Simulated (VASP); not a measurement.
# KAs2 (P4/mmm) in VASP: further runs

KAs2 is run at these levels: PBE; tasks: single point, relaxation of cell and atoms.

Everything below comes from runs of VASP 6.6.1. Logs are shortened: lines on timing, memory, paths and dates and some standing lists are left out, and cuts for length are marked.

## (1) The cell of the first run

It takes space group P4/mmm (No. 123, tetragonal). Conventional cell: a = 3.834 Å, b = 3.834 Å, c = 5.726 Å, α = 90.00°, β = 90.00°, γ = 90.00°. Within 4.5 Å of K (site symmetry 4/mmm) lie 8 As at 3.45 Å and 4 K at 3.83 Å. As (site symmetry mmm) has 4 As at 2.71 Å and 4 K at 3.45 Å within 3.6 Å.

## (2) Single point, PBE

INCAR reads:

```
SYSTEM = KAs2
ALGO = Normal
EDIFF = 1E-6
ENCUT = 520
GGA = PE
ISIF = 2
ISMEAR = 0
LASPH = .TRUE.
LCHARG = .TRUE.
LELF = .TRUE.
LREAL = .FALSE.
LVHAR = .TRUE.
LWAVE = .FALSE.
NBANDS = 16
NELM = 100
PREC = Accurate
SIGMA = 0.1
```

KPOINTS reads:

```
k-points
0
G
  12 12 8
  0 0 0
```

POSCAR reads:

```
KAs2
1.0
    3.8344071914      0.0000000000      0.0000000000
    0.0000000000      3.8344071914      0.0000000000
    0.0000000000      0.0000000000      5.7260426511
K As
1 2
Direct
    0.0000000000      0.0000000000      0.5000000000
    0.0000000000      0.5000000000      0.0000000000
    0.5000000000      0.0000000000      0.0000000000
```

Potentials or basis: VASP PAW PBE potentials, release 64 (K_sv, As).

The run is started by

```
$ cat potpaw_PBE.64/K_sv/POTCAR potpaw_PBE.64/As/POTCAR > POTCAR
$ mpirun -np 1 vasp_std > vasp.out
```

OUTCAR:

```text
SYSTEM = KAs2
   EDIFF = 1E-6
   ENCUT = 520
   GGA = PE
   ISIF = 2
   ISMEAR = 0
   LASPH = .TRUE.
   LREAL = .FALSE.
   NELM = 100
   PREC = Accurate

 ion  position               nearest neighbor table
   1  0.000  0.000  0.500-
   2  0.000  0.500  0.000-   3 2.71   3 2.71   3 2.71   3 2.71
   3  0.500  0.000  0.000-   2 2.71   2 2.71   2 2.71   2 2.71

  LATTYP: Found a simple tetragonal cell.
 ALAT       =     3.8344071914
 C/A-ratio  =     1.4933319195

  Lattice vectors:

 A1 = (   3.8344071914,   0.0000000000,   0.0000000000)
 A2 = (   0.0000000000,   3.8344071914,   0.0000000000)
 A3 = (   0.0000000000,   0.0000000000,   5.7260426511)

Analysis of symmetry for initial positions (statically):
=====================================================================
 Subroutine PRICEL returns:
 Original cell was already a primitive cell.

 Routine SETGRP: Setting up the symmetry group for a
 simple tetragonal supercell.

 Subroutine GETGRP returns: Found 16 space group operations
 (whereof 16 operations were pure point group operations)
 out of a pool of 16 trial point group operations.

The static configuration has the point symmetry D_4h.

Analysis of symmetry for dynamics (positions and initial velocities):
=====================================================================
 Subroutine PRICEL returns:
 Original cell was already a primitive cell.

 Routine SETGRP: Setting up the symmetry group for a
 simple tetragonal supercell.

 Subroutine GETGRP returns: Found 16 space group operations
 (whereof 16 operations were pure point group operations)
 out of a pool of 16 trial point group operations.

The dynamic configuration has the point symmetry D_4h.

 Subroutine INISYM returns: Found 16 space group operations
 (whereof 16 operations are pure point group operations),
 and found     1 'primitive' translations

----------------------------------------------------------------------------------------

                                     Primitive cell

  volume of cell :      84.1882

  direct lattice vectors                    reciprocal lattice vectors
     3.834407191  0.000000000  0.000000000     0.260796506  0.000000000  0.000000000
     0.000000000  3.834407191  0.000000000     0.000000000  0.260796506  0.000000000
     0.000000000  0.000000000  5.726042651     0.000000000  0.000000000  0.174640683

  length of vectors
     3.834407191  3.834407191  5.726042651     0.260796506  0.260796506  0.174640683

  position of ions in fractional coordinates (direct lattice)
     0.000000000  0.000000000  0.500000000
     0.000000000  0.500000000  0.000000000
     0.500000000  0.000000000  0.000000000

  ion indices of the primitive-cell ions
   primitive index   ion index
                 1           1
                 2           2
                 3           3

----------------------------------------------------------------------------------------

 KPOINTS: k-points

Automatic generation of k-mesh.
 Grid dimensions read from file:
 generate k-points for:   12   12    8

 Generating k-lattice:

  Cartesian coordinates                     Fractional coordinates (reciprocal lattice)
     0.021733042  0.000000000  0.000000000     0.083333333  0.000000000  0.000000000
     0.000000000  0.021733042  0.000000000     0.000000000  0.083333333  0.000000000
     0.000000000  0.000000000  0.021830085     0.000000000  0.000000000  0.125000000

  Length of vectors
     0.021733042  0.021733042  0.021830085

  Shift w.r.t. Gamma in fractional coordinates (k-lattice)
     0.000000000  0.000000000  0.000000000

 Subroutine IBZKPT returns following result:
 ===========================================

 Found    140 irreducible k-points:

 Following reciprocal coordinates:
            Coordinates               Weight
  0.000000  0.000000  0.000000      1.000000
  0.083333  0.000000  0.000000      4.000000
  0.166667  0.000000  0.000000      4.000000
  0.250000  0.000000  0.000000      4.000000
  0.333333  0.000000  0.000000      4.000000
  0.416667  0.000000  0.000000      4.000000
[... 16 lines left out ...]
  0.333333  0.333333  0.000000      4.000000
  0.416667  0.333333  0.000000      8.000000
 [... further k-points ...]
   k-points           NKPTS =    140   k-points in BZ     NKDIM =    140   number of bands    NBANDS=     16
   number of dos      NEDOS =    301   number of ions     NIONS =      3
   total plane-waves  NPLWV =  43200
   dimension x,y,z NGX =    30 NGY =   30 NGZ =   48
   dimension x,y,z NGXF=    60 NGYF=   60 NGZF=   96
   ions per type =               1   2
   NGX,Y,Z   is equivalent  to a cutoff of  13.01, 13.01, 13.94 a.u.
   NGXF,Y,Z  is equivalent  to a cutoff of  26.01, 26.01, 27.87 a.u.
 SYSTEM =  KAs2
   PREC   = accura    normal or accurate (medium, high low for compatibility)
   ISTART =      0    job   : 0-new  1-cont  2-samecut
   ICHARG =      2    charge: 1-file 2-atom 10-const
   ISPIN  =      1    spin polarized calculation?
   LNONCOLLINEAR =      F non collinear calculations
   LSORBIT =      F    spin-orbit coupling
   LASPH  =      T    aspherical Exc in radial PAW
   ENCUT  =  520.0 eV  38.22 Ry    6.18 a.u.   7.13  7.13 10.65*2*pi/ulx,y,z
   NELM   =    100;   NELMIN=  2; NELMDL= -5     # of ELM steps
   EDIFF  = 0.1E-05   stopping-criterion for ELM
   LREAL  =      F    real-space projection
   EDIFFG = 0.1E-04   stopping-criterion for IOM
   NSW    =      0    number of steps for IOM
   IBRION =     -1    ionic relax: 0-MD 1-quasi-New 2-CG
   NFREE  =      0    steps in history (QN), initial steepest desc. (CG)
   ISIF   =      2    stress and relaxation
   ISYM   =      2    0-nonsym 1-usesym 2-fastsym
   POTIM  = 0.5000    time-step for ionic-motion
   TEBEG  =    0.0;   TEEND  =   0.0 temperature during run
   PSTRESS=    0.0 pullay stress
   NELECT =      19.0000    total number of electrons
   NUPDOWN=      -1.0000    fix difference up-down
   EMIN   =  10.00;   EMAX   =-10.00  energy-range for DOS
   EFERMI =   0.00;   METHOD = LEGACY
   ISMEAR =     0;   SIGMA  =   0.10  broadening in eV -4-tet -1-fermi 0-gaus
   EFERMI_NEDOS =   21; number of points for ismear=-14 and -15
   IALGO  =     38    algorithm
   IMIX   =      4    mixing-type and parameters
     AMIX     =   0.40;   BMIX     =  1.00
     AMIX_MAG =   1.60;   BMIX_MAG =  1.00
  volume/ion in A,a.u.               =      28.06       189.38
  Fermi-wavevector in a.u.,A,eV,Ry     =   0.996726  1.883539 13.516875  0.993462
  Thomas-Fermi vector in A             =   2.128834
   LORBIT       =      0    0 simple, 1 ext, 2 COOP (PROOUT), +10 PAW based schemes
   GGA     = PE    functional components
   LHFCALC =     F    Hartree Fock is set to
   AEXX    =    0.0000 exact exchange contribution
   IVDW    =     0    specifies the selected vdW correction
   LEPSILON=     F    determine dielectric tensor
   LRPA    =     F    only Hartree local field effects (RPA)
 non-spin polarized calculation
 Gauss-broadening in eV      SIGMA  =   0.10
  energy-cutoff  :      520.00
  volume of cell :       84.19
 maximum number of plane-waves:      2287
 NGX is ok and might be reduce to    30

 number of electron      19.0000003 magnetization

 Free energy of the ion-electron system (eV)
  ---------------------------------------------------
  ext. energy  EPLUGINS =         0.00000000
  ---------------------------------------------------
  free energy    TOTEN  =       -10.90740724 eV

  energy without entropy =      -10.89965870  energy(sigma->0) =      -10.90353297

 E-fermi :   2.5864     XC(G=0):  -8.4986

 val. band max:        2.5816106405   @ k =   0.3333   0.0000   0.1250
 cond. band min:       2.5928892002   @ k =   0.4167   0.0000   0.3750
 fundamental gap:      0.0112785597
 Fermi energy:         2.5864134755

 k-point     1 :       0.0000    0.0000    0.0000
  band No.  band energies     occupation
      1     -28.1935      2.00000
      2     -11.6675      2.00000
      3     -11.6413      2.00000
      4     -11.6413      2.00000
      5     -10.3877      2.00000
      6      -3.6866      2.00000
[... 8 lines left out ...]
     15       8.2689      0.00000
     16       8.6541      0.00000

 k-point     2 :       0.0833    0.0000    0.0000
  band No.  band energies     occupation
      1     -28.1922      2.00000
      2     -11.6644      2.00000
      3     -11.6615      2.00000
      4     -11.6398      2.00000
      5     -10.3202      2.00000
      6      -3.9829      2.00000
[... 8 lines left out ...]
     15       7.9310      0.00000
     16       8.6964      0.00000

 k-point     3 :       0.1667    0.0000    0.0000
  band No.  band energies     occupation
      1     -28.1888      2.00000
      2     -11.7146      2.00000
      3     -11.6559      2.00000
      4     -11.6357      2.00000
      5     -10.1205      2.00000
      6      -4.6941      2.00000
[... 8 lines left out ...]
     15       7.5765      0.00000
     16       8.8178      0.00000

 k-point     4 :       0.2500    0.0000    0.0000
  band No.  band energies     occupation
      1     -28.1841      2.00000
      2     -11.7839      2.00000
      3     -11.6442      2.00000
      4     -11.6301      2.00000
      5      -9.7939      2.00000
      6      -5.5688      2.00000
[... 8 lines left out ...]
     15       8.5223      0.00000
     16       9.0014      0.00000
[... 324 lines left out ...]
 k-point    22 :       0.5000    0.2500    0.0000
  band No.  band energies     occupation
      1     -28.1656      2.00000
      2     -11.8935      2.00000
      3     -11.7483      2.00000
      4     -11.6002      2.00000
      5      -7.7101      2.00000
      6      -7.6526      2.00000
[... 8 lines left out ...]
     15       8.6284      0.00000
     16       8.9154      0.00000

 k-point    23 :       0.3333    0.3333    0.0000
  band No.  band energies     occupation
      1     -28.1657      2.00000
      2     -11.8265      2.00000
      3     -11.8148      2.00000
      4     -11.6006      2.00000
      5      -8.4119      2.00000
      6      -6.5890      2.00000
[... 8 lines left out ...]
     15       8.2446      0.00000
     16       9.3318      0.00000

 k-point    24 :       0.4167    0.3333    0.0000
  band No.  band energies     occupation
      1     -28.1623      2.00000
      2     -11.8665      2.00000
      3     -11.8133      2.00000
      4     -11.5928      2.00000
      5      -7.9359      2.00000
      6      -6.9372      2.00000
[... 8 lines left out ...]
     15       8.6654      0.00000
     16       8.6973      0.00000

 [... further k-points ...]
[... 5 lines left out ...]
  --------------------------------------------------------------------------------------
  -------------------------------------------------------------------------------------
  Total        0.0520719      0.0520719      0.0495635      0.0000000     -0.0000000      0.0000000
  in kB        0.9909757      0.9909757      0.9432383      0.0000000     -0.0000000      0.0000000
  external PRESSURE =       0.9750633 kB  Pullay stress =       0.0000000 kB

 VOLUME and BASIS-vectors are now :
 -----------------------------------------------------------------------------
  energy-cutoff  :      520.00
  volume of cell :       84.19
      direct lattice vectors                 reciprocal lattice vectors
     3.834407191  0.000000000  0.000000000     0.260796506  0.000000000  0.000000000
     0.000000000  3.834407191  0.000000000     0.000000000  0.260796506  0.000000000
     0.000000000  0.000000000  5.726042651     0.000000000  0.000000000  0.174640683

 POSITION                                       TOTAL-FORCE (eV/Angst)
 -----------------------------------------------------------------------------------
      0.00000      0.00000      2.86302         0.000000      0.000000      0.000000
      0.00000      1.91720      0.00000         0.000000      0.000000      0.000000
      1.91720      0.00000      0.00000         0.000000      0.000000      0.000000
 -----------------------------------------------------------------------------------
    total drift:                                0.000000      0.000000      0.000000

  FREE ENERGIE OF THE ION-ELECTRON SYSTEM (eV)
  ---------------------------------------------------
  free  energy   TOTEN  =       -10.9074072420 eV

  energy  without entropy=      -10.8996587048  energy(sigma->0) =      -10.90353297
```

It took 72 s on 1 thread of Intel Xeon 6975P-C (Granite Rapids), shared host; peak memory 0.32 GiB.

What came out:

```yaml
Free_energy: -10.9074 eV
Pressure: 0.1 GPa
Band_gap_on_the_k_mesh: zero (an odd number of electrons rules out a gap without spin polarisation)
```

Caveat: an odd number of electrons without spin polarisation forces a metal; a magnetic or distorted state may lie lower.

## (3) Relaxation of cell and atoms, PBE

INCAR reads:

```
SYSTEM = KAs2
PREC = Accurate
ENCUT = 600
EDIFF = 1E-7
ISMEAR = 0
SIGMA = 0.1
LREAL = .FALSE.
LASPH = .TRUE.
NELM = 100
ALGO = Normal
ISIF = 3
LWAVE = .FALSE.
LCHARG = .FALSE.
GGA = PE
IBRION = 2
NSW = 100
EDIFFG = -0.01
```

KPOINTS reads:

```
regular mesh
0
G
  12 12 8
  0 0 0
```

POSCAR reads:

```
KAs2
1.0
    3.8428675878      0.0000000000      0.0000000000
    0.0000000000      3.8428675878      0.0000000000
    0.0000000000      0.0000000000      5.7039446961
K As
1 2
Direct
    0.0000000000      0.0000000000      0.5000000000
    0.0000000000      0.5000000000      0.0000000000
    0.5000000000      0.0000000000      0.0000000000
```

Potentials or basis: VASP PAW PBE potentials, release 64 (K_sv, As).

The run is started by

```
$ cat potpaw_PBE.64/K_sv/POTCAR potpaw_PBE.64/As/POTCAR > POTCAR
$ mpirun -np 1 vasp_std > vasp.out
```

Wall time 2 min (1 thread of Intel Xeon 6975P-C (Granite Rapids), shared host); peak memory 0.36 GiB.

It converged, with:

| Item | Value |
| --- | --- |
| Free energy | -10.9076 eV |
| Relaxed volume | 28.11 Å³/atom |
| Relaxed cell | a = 3.836 Å, b = 3.836 Å, c = 5.730 Å, α = 90.00°, β = 90.00°, γ = 90.00° |
| Space group after relaxing (to 0.1 Å) | P4/mmm (No. 123) |
| Energy gained by relaxing | 0.2 meV/atom |
| Ionic steps | 3 |
| Pressure after relaxing | 0.1 GPa |
| Band gap on the k mesh | zero (an odd number of electrons rules out a gap without spin polarisation) |

The path:
| step | energy change (eV) | largest force (eV/Å) | pressure (GPa) | volume (Å³) |
| --- | --- | --- | --- | --- |
| 1 | 0.0000 | 0.0000 | 0.03 | 84.23 |
| 2 | -0.0005 | 0.0000 | 0.04 | 84.29 |
| 3 | -0.0006 | 0.0000 | 0.05 | 84.32 |

Final structure:
```yaml
crystal:
  lattice:
    - [3.83605, 0.00000, 0.00000]
    - [0.00000, 3.83605, 0.00000]
    - [0.00000, 0.00000, 5.72988]
  atoms:
    - { symbol: K, position: [0.00000, 0.00000, 0.50000] }
    - { symbol: As, position: [0.00000, 0.50000, 0.00000] }
    - { symbol: As, position: [0.50000, 0.00000, 0.00000] }
```

Levels at points of the mesh, in eV from the Fermi level:
| k point | band 7 | band 8 | band 9 | band 10 | band 11 | band 12 | band 13 |
| --- | --- | --- | --- | --- | --- | --- | --- |
| (0.00, 0.00, 0.00) | -3.17 | -2.64 | -2.64 | 0.77 | 2.21 | 3.84 | 4.69 |
| (0.50, 0.00, 0.00) | -1.61 | -1.03 | -0.10 | -0.05 | 0.57 | 0.82 | 3.33 |
| (0.50, 0.50, 0.00) | -5.41 | -5.22 | -0.85 | -0.85 | 3.47 | 4.74 | 5.46 |
| (0.00, 0.00, 0.50) | -3.97 | -2.70 | -2.70 | 1.54 | 2.82 | 4.20 | 5.54 |
| (0.50, 0.00, 0.50) | -1.76 | -1.51 | -0.20 | -0.01 | 0.76 | 0.85 | 4.71 |
| (0.50, 0.50, 0.50) | -5.21 | -5.18 | -0.60 | -0.60 | 2.17 | 3.67 | 5.62 |

Caveat: an odd number of electrons without spin polarisation forces a metal; a magnetic or distorted state may lie lower.
